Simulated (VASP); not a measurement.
CuSi16C16 (a cell with a defect), 33 atoms in the cell. The cell holds a defect, 33 atoms: a = 6.188 Å, b = 6.188 Å, c = 10.129 Å, α = 90.00°, β = 90.00°, γ = 120.00°. 

| Item | Value |
| --- | --- |
| Program | VASP 6.6.1 |
| Task | single point |
| Functional | PBE |
| Potentials or basis | VASP PAW PBE potentials, release 64 (Si, C, Cu) |
| Cutoff | 520 eV |
| k mesh | 1 × 1 × 1 |
| Occupations | fermi-dirac, width 0.01 eV |
| Spin | no spin polarisation |
| Dipole correction | no |
| Charge | 1 |
| Further INCAR settings | LREAL = Auto; ALGO = Normal; EDIFF = 1e-06; NBANDS = 92; NELECT = 138.0 |

Potentials or basis: VASP PAW PBE potentials, release 64 (Si, C, Cu).

The run is started by

```console
$ cat potpaw_PBE.64/Si/POTCAR potpaw_PBE.64/C/POTCAR potpaw_PBE.64/Cu/POTCAR > POTCAR
$ mpirun -np 1 vasp_gam > vasp.out
```

Hardware: 1 thread of Intel(R) Xeon(R) Processor (Emerald Rapids) (shared host).

**Question.** How long does it take, and how much memory?

**Answer.** It took 2.1 min on 1 thread of Intel(R) Xeon(R) Processor (Emerald Rapids), with other jobs on the host, peak memory 0.41 GiB. Counts: scf iterations 18, k points 1.
